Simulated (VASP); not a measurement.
Write the native input for VASP 6.6.1 that does the following.

```yaml
Task: single point
Functional: BLYP
Potentials_or_basis: VASP PAW PBE potentials, release 64 (Se, Ti_sv)
Cutoff: 500 eV
k_mesh: 9 × 9 × 5
Occupations: fermi-dirac, width 0.05 eV
Spin: no spin polarisation
Dipole_correction: no
Further_INCAR_settings: ALGO = Normal; EDIFF = 1e-06; NBANDS = 19
```

The structure of TiSe2 lies in POSCAR:

```
TiSe2
1.0
    3.5122677413      0.0000000000      0.0000000000
   -1.7561338707      3.0417130889      0.0000000000
    0.0000000000      0.0000000000      5.9637034838
Se Ti
2 1
Direct
    0.6666666667      0.3333333333      0.7448000000
    0.3333333333      0.6666666667      0.2552000000
    0.0000000000      0.0000000000      0.0000000000
```

The input as run:

INCAR

```
PREC     = Accurate       # precision mode
ENCUT    = 500            # plane-wave cutoff, eV
EDIFF    = 1E-6           # SCF threshold, eV
ISMEAR   = -1             # smearing method
SIGMA    = 0.05           # smearing width, eV
LREAL    = F              # projectors in reciprocal space
LASPH    = T              # aspherical terms in the spheres
NELM     = 120            # most SCF steps
ALGO     = Normal         # electronic algorithm
ISIF     = 2              # what is computed and relaxed
LWAVE    = F              # write WAVECAR
LCHARG   = T              # write CHGCAR
GGA      = B5             # functional
ALDAX    = 1.0          
AGGAX    = 1.0          
AGGAC    = 1.0          
ALDAC    = 0.0          
LELF     = T              # ELF
LVHAR    = T            
NBANDS   = 19             # bands
GGA_COMPAT= F
```

KPOINTS

```
Automatic mesh
0
Gamma
  9 9 5
```

Potentials or basis: VASP PAW PBE potentials, release 64 (Se, Ti_sv).

Launch:

```sh
$ cat potpaw_PBE.64/Se/POTCAR potpaw_PBE.64/Ti_sv/POTCAR > POTCAR
$ mpirun -np 1 vasp_std > vasp.out
```

It gave:

```yaml
Pressure: 8.2 GPa
Largest_force: 0.427 eV/Å
Band_gap_on_the_k_mesh: zero (bands 12 and 13 overlap by 0.55 eV)
```

Caveat: the cell stands under pressure; the PAW data sets were made with another functional, which shifts forces and pressure a little; this functional lacks dispersion, which binds the layers, so the pressure and a relaxed spacing across them are unreliable.

It took 52 s on 1 thread of AMD EPYC 9R45 96-Core Processor (Zen 5) (shared host), peak memory 0.18 GiB.
